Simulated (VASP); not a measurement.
# TePb (Fm-3m) in VASP: single point with r2SCAN

Aim: the single point of TePb with r2SCAN.

All numbers are computed with VASP 6.6.1; they aren't measurements. Logs are shortened: lines on timing, memory, paths and dates and some standing lists are left out, and cuts for length are marked.

## 1. The cell of the first run

Symmetry: Fm-3m, No. 225, cubic system. Conventional cell: a = 6.725 Å, b = 6.725 Å, c = 6.725 Å, α = 90.00°, β = 90.00°, γ = 90.00°. Te (site symmetry m-3m) has 6 Pb at 3.36 Å within 4.4 Å. Within 4.4 Å of Pb (site symmetry m-3m) lie 6 Te at 3.36 Å.

## 2. Single point, r2SCAN (38.02 Å³/atom)

File POSCAR:

```
TePb
1.0
    0.0000000000      3.3626122949      3.3626122949
    3.3626122949      0.0000000000      3.3626122949
    3.3626122949      3.3626122949      0.0000000000
Te Pb
1 1
Direct
    0.5000000000      0.5000000000      0.5000000000
    0.0000000000      0.0000000000      0.0000000000
```

File INCAR.step1:

```
SYSTEM = TePb
PREC = Accurate
ENCUT = 550
ISMEAR = 0
SIGMA = 0.02
LREAL = .False.
LASPH = .True.
NELM = 120
NBANDS = 17
GGA = PE
ALGO = Normal
EDIFF = 1E-5
LWAVE = .True.
LCHARG = .False.
GGA_COMPAT = .False.
```

File INCAR.step2:

```
SYSTEM = TePb
PREC = Accurate
ENCUT = 550
EDIFF = 1E-6
ISMEAR = 0
SIGMA = 0.02
LREAL = .False.
LASPH = .True.
NELM = 120
ALGO = Normal
ISIF = 2
LWAVE = .False.
LCHARG = .False.
METAGGA = R2SCAN
LMIXTAU = .True.
NBANDS = 17
ISTART = 1
GGA_COMPAT = .False.
```

File KPOINTS:

```
Automatic mesh
0
Gamma
  8 8 8
  0 0 0
```

Potentials or basis: VASP PAW PBE potentials, release 64 (Te, Pb_d).

Started as:

```console
$ cat potpaw_PBE.64/Te/POTCAR potpaw_PBE.64/Pb_d/POTCAR > POTCAR
$ cp INCAR.step1 INCAR
$ mpirun -np 1 vasp_std > vasp.out
$ cp INCAR.step2 INCAR
$ mpirun -np 1 vasp_std > vasp.out
```

OUTCAR:

```text
SYSTEM = TePb
   PREC = Accurate
   ENCUT = 550
   EDIFF = 1E-6
   ISMEAR = 0
   LREAL = .False.
   LASPH = .True.
   NELM = 120
   ISIF = 2
   METAGGA = R2SCAN
   ISTART = 1

 ion  position               nearest neighbor table
   1  0.500  0.500  0.500-   2 3.36   2 3.36   2 3.36   2 3.36   2 3.36   2 3.36
   2  0.000  0.000  0.000-   1 3.36   1 3.36   1 3.36   1 3.36   1 3.36   1 3.36

  LATTYP: Found a face centered cubic cell.
 ALAT       =     6.7252245898

  Lattice vectors:

 A1 = (   0.0000000000,   3.3626122949,   3.3626122949)
 A2 = (   3.3626122949,   0.0000000000,   3.3626122949)
 A3 = (   3.3626122949,   3.3626122949,   0.0000000000)

Analysis of symmetry for initial positions (statically):
=====================================================================
 Subroutine PRICEL returns:
 Original cell was already a primitive cell.

 Routine SETGRP: Setting up the symmetry group for a
 face centered cubic supercell.

 Subroutine GETGRP returns: Found 48 space group operations
 (whereof 48 operations were pure point group operations)
 out of a pool of 48 trial point group operations.

The static configuration has the point symmetry O_h .

Analysis of symmetry for dynamics (positions and initial velocities):
=====================================================================
 Subroutine PRICEL returns:
 Original cell was already a primitive cell.

 Routine SETGRP: Setting up the symmetry group for a
 face centered cubic supercell.

 Subroutine GETGRP returns: Found 48 space group operations
 (whereof 48 operations were pure point group operations)
 out of a pool of 48 trial point group operations.

The dynamic configuration has the point symmetry O_h .

 Subroutine INISYM returns: Found 48 space group operations
 (whereof 48 operations are pure point group operations),
 and found     1 'primitive' translations

----------------------------------------------------------------------------------------

                                     Primitive cell

  volume of cell :      76.0432

  direct lattice vectors                    reciprocal lattice vectors
     0.000000000  3.362612295  3.362612295    -0.148693919  0.148693919  0.148693919
     3.362612295  0.000000000  3.362612295     0.148693919 -0.148693919  0.148693919
     3.362612295  3.362612295  0.000000000     0.148693919  0.148693919 -0.148693919

  length of vectors
     4.755451912  4.755451912  4.755451912     0.257545422  0.257545422  0.257545422

  position of ions in fractional coordinates (direct lattice)
     0.500000000  0.500000000  0.500000000
     0.000000000  0.000000000  0.000000000

  ion indices of the primitive-cell ions
   primitive index   ion index
                 1           1
                 2           2

----------------------------------------------------------------------------------------

 KPOINTS: Automatic mesh

Automatic generation of k-mesh.
 Grid dimensions read from file:
 generate k-points for:    8    8    8

 Generating k-lattice:

  Cartesian coordinates                     Fractional coordinates (reciprocal lattice)
    -0.018586740  0.018586740  0.018586740     0.125000000  0.000000000  0.000000000
     0.018586740 -0.018586740  0.018586740     0.000000000  0.125000000  0.000000000
     0.018586740  0.018586740 -0.018586740     0.000000000  0.000000000  0.125000000

  Length of vectors
     0.032193178  0.032193178  0.032193178

  Shift w.r.t. Gamma in fractional coordinates (k-lattice)
     0.000000000  0.000000000  0.000000000

 Subroutine IBZKPT returns following result:
 ===========================================

 Found     29 irreducible k-points:

 Following reciprocal coordinates:
            Coordinates               Weight
  0.000000  0.000000  0.000000      1.000000
  0.125000  0.000000  0.000000      8.000000
  0.250000  0.000000  0.000000      8.000000
  0.375000  0.000000  0.000000      8.000000
  0.500000  0.000000  0.000000      4.000000
  0.125000  0.125000  0.000000      6.000000
[... 16 lines left out ...]
  0.500000  0.250000  0.125000     48.000000
 -0.375000  0.250000  0.125000     24.000000
 [... further k-points ...]
   k-points           NKPTS =     29   k-points in BZ     NKDIM =     29   number of bands    NBANDS=     17
   number of dos      NEDOS =    301   number of ions     NIONS =      2
   total plane-waves  NPLWV =  46656
   dimension x,y,z NGX =    36 NGY =   36 NGZ =   36
   dimension x,y,z NGXF=    72 NGYF=   72 NGZF=   72
   ions per type =               1   1
   NGX,Y,Z   is equivalent  to a cutoff of  12.59, 12.59, 12.59 a.u.
   NGXF,Y,Z  is equivalent  to a cutoff of  25.17, 25.17, 25.17 a.u.
 SYSTEM =  TePb
   PREC   = accura    normal or accurate (medium, high low for compatibility)
   ISTART =      1    job   : 0-new  1-cont  2-samecut
   ICHARG =      0    charge: 1-file 2-atom 10-const
   ISPIN  =      1    spin polarized calculation?
   LNONCOLLINEAR =      F non collinear calculations
   LSORBIT =      F    spin-orbit coupling
   LASPH  =      T    aspherical Exc in radial PAW
   ENCUT  =  550.0 eV  40.42 Ry    6.36 a.u.   9.09  9.09  9.09*2*pi/ulx,y,z
   NELM   =    120;   NELMIN=  2; NELMDL=  0     # of ELM steps
   EDIFF  = 0.1E-05   stopping-criterion for ELM
   LREAL  =      F    real-space projection
   EDIFFG = 0.1E-04   stopping-criterion for IOM
   NSW    =      0    number of steps for IOM
   IBRION =     -1    ionic relax: 0-MD 1-quasi-New 2-CG
   NFREE  =      0    steps in history (QN), initial steepest desc. (CG)
   ISIF   =      2    stress and relaxation
   ISYM   =      2    0-nonsym 1-usesym 2-fastsym
   POTIM  = 0.5000    time-step for ionic-motion
   TEBEG  =    0.0;   TEEND  =   0.0 temperature during run
   PSTRESS=    0.0 pullay stress
   NELECT =      20.0000    total number of electrons
   NUPDOWN=      -1.0000    fix difference up-down
   EMIN   =  10.00;   EMAX   =-10.00  energy-range for DOS
   EFERMI =   0.00;   METHOD = LEGACY
   ISMEAR =     0;   SIGMA  =   0.02  broadening in eV -4-tet -1-fermi 0-gaus
   EFERMI_NEDOS =   21; number of points for ismear=-14 and -15
   IALGO  =     38    algorithm
   IMIX   =      4    mixing-type and parameters
     AMIX     =   0.40;   BMIX     =  1.00
     AMIX_MAG =   1.60;   BMIX_MAG =  1.00
  volume/ion in A,a.u.               =      38.02       256.58
  Fermi-wavevector in a.u.,A,eV,Ry     =   1.048893  1.982121 14.968823  1.100177
  Thomas-Fermi vector in A             =   2.183834
   LORBIT       =      0    0 simple, 1 ext, 2 COOP (PROOUT), +10 PAW based schemes
   METAGGA = R2SCAN    functional components
   LHFCALC =     F    Hartree Fock is set to
   AEXX    =    0.0000 exact exchange contribution
   IVDW    =     0    specifies the selected vdW correction
   LEPSILON=     F    determine dielectric tensor
   LRPA    =     F    only Hartree local field effects (RPA)
 non-spin polarized calculation
 Gauss-broadening in eV      SIGMA  =   0.02
  energy-cutoff  :      550.00
  volume of cell :       76.04
 maximum number of plane-waves:      2252
   NGX = 19   NGY = 19   NGZ = 19

 number of electron      20.0000001 magnetization

 Free energy of the ion-electron system (eV)
  ---------------------------------------------------
  ext. energy  EPLUGINS =         0.00000000
  ---------------------------------------------------
  free energy    TOTEN  =       -82.64379957 eV

  energy without entropy =      -82.64379957  energy(sigma->0) =      -82.64379957

 E-fermi :   4.1404     XC(G=0):  -9.2502

 val. band max:        4.0172908709   @ k =   0.5000   0.0000   0.0000
 cond. band min:       5.2550845389   @ k =   0.5000   0.0000   0.0000
 fundamental gap:      1.2377936680
 Fermi energy:         4.1404303000

 k-point     1 :       0.0000    0.0000    0.0000
  band No.  band energies     occupation
      1     -13.1906      2.00000
      2     -13.1906      2.00000
      3     -13.1879      2.00000
      4     -13.1879      2.00000
      5     -13.1879      2.00000
      6      -7.5166      2.00000
[... 9 lines left out ...]
     16      10.4823      0.00000
     17      11.6981      0.00000

 k-point     2 :       0.1250    0.0000    0.0000
  band No.  band energies     occupation
      1     -13.1917      2.00000
      2     -13.1917      2.00000
      3     -13.1875      2.00000
      4     -13.1865      2.00000
      5     -13.1865      2.00000
      6      -7.3985      2.00000
[... 9 lines left out ...]
     16      10.7559      0.00000
     17      12.5982      0.00000

 k-point     3 :       0.2500    0.0000    0.0000
  band No.  band energies     occupation
      1     -13.1950      2.00000
      2     -13.1950      2.00000
      3     -13.1868      2.00000
      4     -13.1827      2.00000
      5     -13.1827      2.00000
      6      -7.0623      2.00000
[... 9 lines left out ...]
     16      11.5173      0.00000
     17      14.3037      0.00000

 k-point     4 :       0.3750    0.0000    0.0000
  band No.  band energies     occupation
      1     -13.1984      2.00000
      2     -13.1984      2.00000
      3     -13.1861      2.00000
      4     -13.1788      2.00000
      5     -13.1788      2.00000
      6      -6.5931      2.00000
[... 9 lines left out ...]
     16      12.6879      0.00000
     17      14.7555      0.00000
[... 343 lines left out ...]
      1     -13.2033      2.00000
      2     -13.1914      2.00000
      3     -13.1883      2.00000
      4     -13.1805      2.00000
      5     -13.1794      2.00000
      6      -6.7950      2.00000
[... 9 lines left out ...]
     16      12.9755      0.00000
     17      13.4720      0.00000

 k-point    23 :       0.5000    0.2500    0.1250
  band No.  band energies     occupation
      1     -13.2064      2.00000
      2     -13.1940      2.00000
      3     -13.1860      2.00000
      4     -13.1794      2.00000
      5     -13.1771      2.00000
      6      -6.3920      2.00000
[... 9 lines left out ...]
     16      13.3396      0.00000
     17      14.3682      0.00000

 k-point    24 :      -0.3750    0.2500    0.1250
  band No.  band energies     occupation
      1     -13.2074      2.00000
      2     -13.1954      2.00000
      3     -13.1837      2.00000
      4     -13.1805      2.00000
      5     -13.1758      2.00000
      6      -6.1654      2.00000
[... 9 lines left out ...]
     16      14.2474      0.00000
     17      14.6280      0.00000

 [... further k-points ...]

------------------------ aborting loop because EDIFF is reached ----------------------------------------

  FORCE on cell =-STRESS in cart. coord.  units (eV):
  Direction    XX          YY          ZZ          XY          YZ          ZX
  --------------------------------------------------------------------------------------
  -------------------------------------------------------------------------------------
  Total       -1.4258466     -1.4258466     -1.4258466     -0.0000000      0.0000000     -0.0000000
  in kB      -30.0415963    -30.0415963    -30.0415963     -0.0000000      0.0000000     -0.0000000
  external PRESSURE =     -30.0415963 kB  Pullay stress =       0.0000000 kB

 VOLUME and BASIS-vectors are now :
 -----------------------------------------------------------------------------
  energy-cutoff  :      550.00
  volume of cell :       76.04
      direct lattice vectors                 reciprocal lattice vectors
     0.000000000  3.362612295  3.362612295    -0.148693919  0.148693919  0.148693919
     3.362612295  0.000000000  3.362612295     0.148693919 -0.148693919  0.148693919
     3.362612295  3.362612295  0.000000000     0.148693919  0.148693919 -0.148693919

 POSITION                                       TOTAL-FORCE (eV/Angst)
 -----------------------------------------------------------------------------------
      3.36261      3.36261      3.36261         0.000000     -0.000000     -0.000000
      0.00000      0.00000      0.00000        -0.000000      0.000000      0.000000
 -----------------------------------------------------------------------------------
    total drift:                                0.000000      0.000000      0.000000

  FREE ENERGIE OF THE ION-ELECTRON SYSTEM (eV)
  ---------------------------------------------------
  free  energy   TOTEN  =       -82.6437995659 eV

  energy  without entropy=      -82.6437995659  energy(sigma->0) =      -82.64379957
```

Run time: 95 s. Hardware: 1 thread of Intel Xeon (Emerald Rapids), shared host; peak memory 0.24 GiB.

What came out:

| Quantity | Value |
| --- | --- |
| Free energy | -82.6438 eV |
| Pressure | -3.0 GPa |
| Band gap on the k mesh | 1.24 eV |

Caveat: the cell stands under tension; the PAW data sets were made with another functional, which shifts forces and pressure a little; spin-orbit coupling is left out, which moves the levels of the heavy elements.
